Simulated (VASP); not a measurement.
# AlCo (Pm-3m) in VASP: a series of runs

AlCo is run at these levels: PBE; tasks: single point, relaxation of cell and atoms.

Everything below comes from runs of VASP 6.6.1. Logs are shortened: lines on timing, memory, paths and dates and some standing lists are left out, and cuts for length are marked.

## (1) The cell of the first run

Symmetry: Pm-3m, No. 221, cubic system. The conventional cell has a = 2.819 Å, b = 2.819 Å, c = 2.819 Å, α = 90.00°, β = 90.00°, γ = 90.00°. Al (site symmetry m-3m) has 8 Co at 2.44 Å and 6 Al at 2.82 Å within 3.2 Å. Within 3.2 Å of Co (site symmetry m-3m) lie 8 Al at 2.44 Å and 6 Co at 2.82 Å.

## (2) Single point, PBE, collinear spin, ferromagnetic start

Contents of INCAR:

```
  PREC = Accurate
  ENCUT = 540
  EDIFF = 1E-6
  ISMEAR = 0
  SIGMA = 0.1
  LREAL = F
  LASPH = T
  NELM = 300
  ALGO = All
  ISIF = 2
  LWAVE = F
  LCHARG = F
  ISPIN = 2
  MAGMOM = 0 3
  LORBIT = 11
  LMAXMIX = 4
  GGA = PE
  NBANDS = 17
  GGA_COMPAT = F
  ISEARCH = 1
  KPAR = 4
```

Contents of KPOINTS:

```
regular mesh
0
Gamma
  6 6 6
```

Contents of POSCAR:

```
AlCo
1.0
    2.8194031700      0.0000000000      0.0000000000
    0.0000000000      2.8194031700      0.0000000000
    0.0000000000      0.0000000000      2.8194031700
Al Co
1 1
Direct
    0.0000000000      0.0000000000      0.0000000000
    0.5000000000      0.5000000000      0.5000000000
```

Potentials or basis: VASP PAW PBE potentials, release 64 (Al, Co).

Launch:

```sh
$ cat potpaw_PBE.64/Al/POTCAR potpaw_PBE.64/Co/POTCAR > POTCAR
$ mpirun -np 4 vasp_std > vasp.out
```

OUTCAR:

```text
PREC = Accurate
   ENCUT = 540
   EDIFF = 1E-6
   ISMEAR = 0
   LREAL = F
   LASPH = T
   NELM = 300
   ISIF = 2
   ISPIN = 2
   LORBIT = 11
   GGA = PE

 ion  position               nearest neighbor table
   1  0.000  0.000  0.000-   2 2.44   2 2.44   2 2.44   2 2.44   2 2.44   2 2.44   2 2.44   2 2.44

   2  0.500  0.500  0.500-   1 2.44   1 2.44   1 2.44   1 2.44   1 2.44   1 2.44   1 2.44   1 2.44

  LATTYP: Found a simple cubic cell.
 ALAT       =     2.8194031700

  Lattice vectors:

 A1 = (   2.8194031700,   0.0000000000,   0.0000000000)
 A2 = (   0.0000000000,   2.8194031700,   0.0000000000)
 A3 = (   0.0000000000,   0.0000000000,   2.8194031700)

Analysis of symmetry for initial positions (statically):
=====================================================================
 Subroutine PRICEL returns:
 Original cell was already a primitive cell.

 Routine SETGRP: Setting up the symmetry group for a
 simple cubic supercell.

 Subroutine GETGRP returns: Found 48 space group operations
 (whereof 48 operations were pure point group operations)
 out of a pool of 48 trial point group operations.

The static configuration has the point symmetry O_h .

Analysis of symmetry for dynamics (positions and initial velocities):
=====================================================================
 Subroutine PRICEL returns:
 Original cell was already a primitive cell.

 Routine SETGRP: Setting up the symmetry group for a
 simple cubic supercell.

 Subroutine GETGRP returns: Found 48 space group operations
 (whereof 48 operations were pure point group operations)
 out of a pool of 48 trial point group operations.

The dynamic configuration has the point symmetry O_h .

Analysis of structural, dynamic, and magnetic symmetry:
=====================================================================
 Subroutine PRICEL returns:
 Original cell was already a primitive cell.

 Routine SETGRP: Setting up the symmetry group for a
 simple cubic supercell.

 Subroutine GETGRP returns: Found 48 space group operations
 (whereof 48 operations were pure point group operations)
 out of a pool of 48 trial point group operations.

The overall configuration has the point symmetry O_h .

 Subroutine INISYM returns: Found 48 space group operations
 (whereof 48 operations are pure point group operations),
 and found     1 'primitive' translations

[... 113 lines left out ...]
   LORBIT       =     11    0 simple, 1 ext, 2 COOP (PROOUT), +10 PAW based schemes
   GGA     = PE    functional components
   LHFCALC =     F    Hartree Fock is set to
   AEXX    =    0.0000 exact exchange contribution
   IVDW    =     0    specifies the selected vdW correction
   LEPSILON=     F    determine dielectric tensor
   LRPA    =     F    only Hartree local field effects (RPA)
 spin polarized calculation
 Gauss-broadening in eV      SIGMA  =   0.10
  energy-cutoff  :      540.00
  volume of cell :       22.41
 maximum number of plane-waves:       656
 NGX is ok and might be reduce to    24

 number of electron      11.9999996 magnetization       0.0659253

 Free energy of the ion-electron system (eV)
  ---------------------------------------------------
  ext. energy  EPLUGINS =         0.00000000
  ---------------------------------------------------
  free energy    TOTEN  =       -11.97026791 eV

  energy without entropy =      -11.96443940  energy(sigma->0) =      -11.96735366

 E-fermi :  11.0791     XC(G=0): -12.4221

 val. band max:       11.0017634703   @ k =   0.5000   0.3333   0.0000
 cond. band min:      11.1280713171   @ k =   0.5000   0.3333   0.0000
 fundamental gap:      0.1263078468
 Fermi energy:        11.0791104307

 spin component 1

 k-point     1 :       0.0000    0.0000    0.0000
  band No.  band energies     occupation
      1      -0.2768      1.00000
      2       7.8787      1.00000
      3       7.8787      1.00000
      4      10.1343      1.00000
      5      10.1343      1.00000
      6      10.1343      1.00000
[... 376 lines left out ...]
      3       6.9249      1.00000
      4      10.7633      1.00000
      5      10.7633      1.00000
      6      13.4072      0.00000
[... 9 lines left out ...]
     16      43.6527      0.00000
     17      43.7080      0.00000
 Fermi energy:        11.0791104307

 spin component 2

 k-point     1 :       0.0000    0.0000    0.0000
  band No.  band energies     occupation
      1      -0.2842      1.00000
      2       7.9722      1.00000
      3       7.9722      1.00000
      4      10.1795      1.00000
      5      10.1795      1.00000
      6      10.1795      1.00000
[... 377 lines left out ...]
      4      10.9022      0.99311
      5      10.9022      0.99311
      6      13.4022      0.00000
[... 9 lines left out ...]
     16      43.6540      0.00000
     17      44.5222      0.00000

------------------------ aborting loop because EDIFF is reached ----------------------------------------

  FORCE on cell =-STRESS in cart. coord.  units (eV):
  Direction    XX          YY          ZZ          XY          YZ          ZX
  --------------------------------------------------------------------------------------
  -------------------------------------------------------------------------------------
  Total        0.9537172      0.9537172      0.9537172      0.0000000      0.0000000     -0.0000000
  in kB       68.1802613     68.1802613     68.1802613      0.0000000      0.0000000     -0.0000000
  external PRESSURE =      68.1802613 kB  Pullay stress =       0.0000000 kB

 VOLUME and BASIS-vectors are now :
 -----------------------------------------------------------------------------
  energy-cutoff  :      540.00
  volume of cell :       22.41
      direct lattice vectors                 reciprocal lattice vectors
     2.819403170  0.000000000  0.000000000     0.354684995  0.000000000  0.000000000
     0.000000000  2.819403170  0.000000000     0.000000000  0.354684995  0.000000000
     0.000000000  0.000000000  2.819403170     0.000000000  0.000000000  0.354684995

 POSITION                                       TOTAL-FORCE (eV/Angst)
 -----------------------------------------------------------------------------------
      0.00000      0.00000      0.00000         0.000000      0.000000      0.000000
      1.40970      1.40970      1.40970         0.000000      0.000000      0.000000
 -----------------------------------------------------------------------------------
    total drift:                                0.000000     -0.000000     -0.000000

  FREE ENERGIE OF THE ION-ELECTRON SYSTEM (eV)
  ---------------------------------------------------
  free  energy   TOTEN  =       -11.9702679141 eV

  energy  without entropy=      -11.9644363345  energy(sigma->0) =      -11.96735212

 total charge

# of ion       s       p       d       tot
------------------------------------------
    1        0.399   0.445   0.000   0.844
    2        0.446   0.530   7.538   8.515
--------------------------------------------------
tot          0.845   0.975   7.538   9.358

 magnetization (x)

# of ion       s       p       d       tot
------------------------------------------
    1       -0.001  -0.001   0.000  -0.001
    2        0.001  -0.002   0.077   0.075
--------------------------------------------------
tot          0.000  -0.003   0.077   0.074
```

stdout:

```text
POSCAR found type information on POSCAR AlCo
 POSCAR found :  2 types and       2 ions
 scaLAPACK will be used
 LDA part: xc-table for (Slater+PW92), standard interpolation
 POSCAR, INCAR and KPOINTS ok, starting setup
 FFT: planning ... GRIDC
 FFT: planning ... GRID_SOFT
[... 63 lines left out ...]
 gam= 0.216 trial= 1.274  step=  0.9028 mean=  1.2739
 gam= 0.986 g(H,U,f)=  0.213E-05 0.369E-05 0.289E-06 ort(H,U,f) = 0.312E-06-0.898E-06 0.841E-06
 gam= 0.986 trial= 1.237  step=  0.4952 mean=  1.2368
 gam= 0.201 g(H,U,f)=  0.725E-06 0.286E-06 0.216E-06 ort(H,U,f) =-0.755E-06-0.118E-06 0.974E-06
 gam= 0.201 trial= 1.163  step=  1.3378 mean=  1.1627
 gam= 0.611 g(H,U,f)=  0.347E-06 0.293E-06 0.110E-06 ort(H,U,f) =-0.204E-06-0.236E-07 0.295E-06
 gam= 0.611 trial= 1.180  step=  0.8696 mean=  1.1802
 final diagonalization occupied
```

Wall time 26 s (4 MPI ranks of Intel Xeon 6975P-C (Granite Rapids), shared host); peak memory 0.15 GiB.

What came out:

| Quantity | Value |
| --- | --- |
| Free energy | -11.9703 eV |
| Pressure | 6.8 GPa |
| Net moment | 0.07 μB per cell |
| Site moments | Al -0.00; Co +0.07 μB |
| Valence electrons inside the program's atomic spheres | Al 0.84; Co 8.52 |

Caveat: the k points lie up to 0.37 Å⁻¹ apart.

## (3) Relaxation of cell and atoms, PBE, collinear spin, ferromagnetic start

Contents of INCAR:

```
PREC = Accurate
ENCUT = 540
EDIFF = 1E-7
ISMEAR = 0
SIGMA = 0.1
LREAL = F
LASPH = T
NELM = 300
ALGO = All
ISIF = 3
LWAVE = F
LCHARG = F
ISPIN = 2
MAGMOM = 0 3
LORBIT = 11
LMAXMIX = 4
GGA = PE
IBRION = 2
NSW = 90
EDIFFG = -0.04
GGA_COMPAT = F
NELMIN = 4
ISEARCH = 1
KPAR = 4
```

Contents of KPOINTS:

```
Automatic mesh
0
Gamma
  6 6 6
```

POSCAR is that of step 2.

Potentials or basis: VASP PAW PBE potentials, release 64 (Al, Co).

Launch:

```sh
$ cat potpaw_PBE.64/Al/POTCAR potpaw_PBE.64/Co/POTCAR > POTCAR
$ mpirun -np 4 vasp_std > vasp.out
```

It took 70 s on 4 MPI ranks of Intel Xeon Platinum 8488C (Sapphire Rapids), shared host; peak memory 0.15 GiB.

The run converged. Its results:

```
Free energy                                           : -11.9872 eV
Relaxed volume                                        : 11.61 Å³/atom
Relaxed cell                                          : a = 2.853 Å, b = 2.853 Å, c = 2.853 Å, α = 90.00°, β = 90.00°, γ = 90.00°
Space group after relaxing (to 0.1 Å)                 : Pm-3m (No. 221)
Energy gained by relaxing                             : 8.4 meV/atom
Ionic steps                                           : 3
Pressure after relaxing                               : 0.0 GPa
Net moment                                            : -0.08 μB per cell
Site moments                                          : Al +0.00; Co -0.09 μB
Valence electrons inside the program's atomic spheres : Al 0.82; Co 8.44
```

Step by step:
| step | energy change (eV) | largest force (eV/Å) | pressure (GPa) | volume (Å³) |
| --- | --- | --- | --- | --- |
| 1 | 0.0000 | 0.0000 | 6.87 | 22.41 |
| 2 | -0.0031 | 0.0000 | -5.47 | 24.01 |
| 3 | -0.0169 | 0.0000 | -0.01 | 23.23 |

Final structure:
```cif
data_structure
_symmetry_space_group_name_H-M 'P 1'
_symmetry_Int_Tables_number 1
_cell_length_a 2.8533
_cell_length_b 2.8533
_cell_length_c 2.8533
_cell_angle_alpha 90.000
_cell_angle_beta 90.000
_cell_angle_gamma 90.000
_cell_volume 23.23
loop_
_atom_site_label
_atom_site_type_symbol
_atom_site_fract_x
_atom_site_fract_y
_atom_site_fract_z
_atom_site_occupancy
Al1 Al 0.00000 0.00000 0.00000 1
Co1 Co 0.50000 0.50000 0.50000 1
```

Levels at points of the mesh, in eV from the Fermi level:
Spin up:
```tsv
k point	band 3	band 4	band 5	band 6	band 7	band 8	band 9	band 10
(0.00, 0.00, 0.00)	-2.91	-0.83	-0.83	-0.83	5.90	5.90	5.90	8.70
(0.50, 0.00, 0.00)	-2.31	-1.71	-1.71	-0.72	0.23	8.35	10.55	10.55
(0.50, 0.50, 0.00)	-2.72	-2.72	-1.49	-1.49	-0.17	2.43	3.42	12.66
(0.50, 0.50, 0.50)	-3.94	-0.13	-0.13	2.35	2.35	2.35	4.03	5.28
```
Spin down:
| k point | band 3 | band 4 | band 5 | band 6 | band 7 | band 8 | band 9 | band 10 |
| --- | --- | --- | --- | --- | --- | --- | --- | --- |
| (0.00, 0.00, 0.00) | -3.02 | -0.88 | -0.88 | -0.88 | 5.91 | 5.91 | 5.91 | 8.67 |
| (0.50, 0.00, 0.00) | -2.44 | -1.75 | -1.75 | -0.77 | 0.08 | 8.36 | 10.56 | 10.56 |
| (0.50, 0.50, 0.00) | -2.70 | -2.70 | -1.54 | -1.54 | -0.34 | 2.35 | 3.39 | 12.68 |
| (0.50, 0.50, 0.50) | -3.96 | -0.30 | -0.30 | 2.35 | 2.35 | 2.35 | 4.04 | 5.26 |

Caveat: the k points lie up to 0.37 Å⁻¹ apart in the final cell.
